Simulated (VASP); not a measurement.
Ta2Al5: single point with PBE

The system is Ta2Al5.

```
Ta Al
1.0
     2.27013    1.31066    6.51197
    -2.27013    1.31066    6.51197
     0.00000   -2.62132    6.51197
Ta Al
2 5
Direct
  0.93238 0.93238 0.93238
  0.06762 0.06762 0.06762
  0.50000 0.50000 0.50000
  0.65212 0.65212 0.65212
  0.20949 0.20949 0.20949
  0.79051 0.79051 0.79051
  0.34788 0.34788 0.34788
```

The cell was generated, and may not be a known phase.

```
Program             : VASP 6.6.1
Task                : single point
Functional          : PBE
Potentials or basis : VASP PAW PBE potentials, release 64 (Ta_pv, Al)
Cutoff              : 500 eV
k mesh              : 4 × 4 × 4
Occupations         : gaussian, width 0.2 eV
Spin                : no spin polarisation
```

```yaml
Pressure: 0.1 GPa
Largest_force: 0.021 eV/Å
Band_gap_on_the_k_mesh: zero (an odd number of electrons rules out a gap without spin polarisation)
```

Forces on the atoms (eV/Å):
```
Ta   0.000  0.000 -0.004
Ta   0.000  0.000  0.004
Al   0.000  0.000  0.000
Al   0.000  0.000  0.016
Al   0.000  0.000 -0.021
Al   0.000  0.000  0.021
Al   0.000  0.000 -0.016
```

Levels at points of the mesh, in eV from the Fermi level:
```
           k point  band 16  band 17  band 18  band 19  band 20  band 21  band 22  band 23
(0.00, 0.00, 0.00)    -1.70    -0.94    -0.94    -0.70     0.38     0.80     1.29     1.29
(0.50, 0.00, 0.00)    -1.73    -0.55    -0.27    -0.26     0.54     0.91     1.29     1.55
(0.50, 0.50, 0.00)    -1.56    -0.78    -0.24     0.19     0.51     0.52     0.70     1.38
(0.50, 0.50, 0.50)    -1.24    -1.24    -1.01    -0.28    -0.28     0.54     0.54     1.37
```

Run time: 2.6 min on 1 thread of Intel Xeon 8481C, on a shared host, peak memory 0.39 GiB.

Caveat: the k points lie up to 0.41 Å⁻¹ apart, too coarse for converged energies and pressures of a metal; spin-orbit coupling is left out, which moves the levels of the heavy elements.
